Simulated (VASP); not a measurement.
Here is a VASP 6.6.1 calculation.

POSCAR

```
ScRu3
1.0
    3.9384370000      0.0000000000      0.0000000000
    0.0000000000      3.9384370000      0.0000000000
    0.0000000000      0.0000000000      3.9384370000
Sc Ru
1 3
Direct
    0.0000000000      0.0000000000      0.0000000000
    0.0000000000      0.5000000000      0.5000000000
    0.5000000000      0.0000000000      0.5000000000
    0.5000000000      0.5000000000      0.0000000000
```

The input INCAR.step1:

```
SYSTEM = ScRu3
PREC     = Accurate       ! precision mode
ENCUT    = 550            ! plane-wave cutoff, eV
ISMEAR   = 1              ! smearing method
SIGMA    = 0.15           ! smearing width, eV
LREAL    = .FALSE.        ! projectors in reciprocal space
LASPH    = .TRUE.         ! aspherical terms in the spheres
NELM     = 120            ! most SCF steps
NBANDS   = 34             ! bands
GGA      = PE             ! functional
ALGO     = Normal         ! electronic algorithm
EDIFF    = 1E-5           ! SCF threshold, eV
LWAVE    = .TRUE.         ! write WAVECAR
LCHARG   = .FALSE.        ! write CHGCAR
GGA_COMPAT= .FALSE.
```

Contents of INCAR.step2:

```
SYSTEM = ScRu3
PREC     = Accurate       ! precision mode
ENCUT    = 550            ! plane-wave cutoff, eV
EDIFF    = 1E-6           ! SCF threshold, eV
ISMEAR   = 1              ! smearing method
SIGMA    = 0.15           ! smearing width, eV
LREAL    = .FALSE.        ! projectors in reciprocal space
LASPH    = .TRUE.         ! aspherical terms in the spheres
NELM     = 120            ! most SCF steps
ALGO     = Normal         ! electronic algorithm
ISIF     = 2              ! what is computed and relaxed
LWAVE    = .FALSE.        ! write WAVECAR
LCHARG   = .FALSE.        ! write CHGCAR
METAGGA  = R2SCAN         ! meta-GGA
LMIXTAU  = .TRUE.       
NBANDS   = 34             ! bands
ISTART   = 1            
GGA_COMPAT= .FALSE.
```

The input KPOINTS:

```
Automatic mesh
0
G
  3 3 3
  0 0 0
```

Potentials or basis: VASP PAW PBE potentials, release 64 (Sc_sv, Ru_pv).

Command:

```sh
$ cat potpaw_PBE.64/Sc_sv/POTCAR potpaw_PBE.64/Ru_pv/POTCAR > POTCAR
$ cp INCAR.step1 INCAR
$ mpirun -np 1 vasp_std > vasp.out
$ cp INCAR.step2 INCAR
$ mpirun -np 1 vasp_std > vasp.out
```

Q: Predict the pressure.

A: -4.3 GPa.

Q: Predict the band gap on the k mesh.

A: Zero (an odd number of electrons rules out a gap without spin polarisation).

Caveat: the k points lie up to 0.53 Å⁻¹ apart, too coarse for converged energies and pressures of a metal; the PAW data sets were made with another functional, which shifts forces and pressure a little.

Cost: the r2SCAN single point behind this (4 atoms in its input) needed 67 s of wall time on one MPI rank of Intel Xeon 8481C. The host was shared with other jobs.
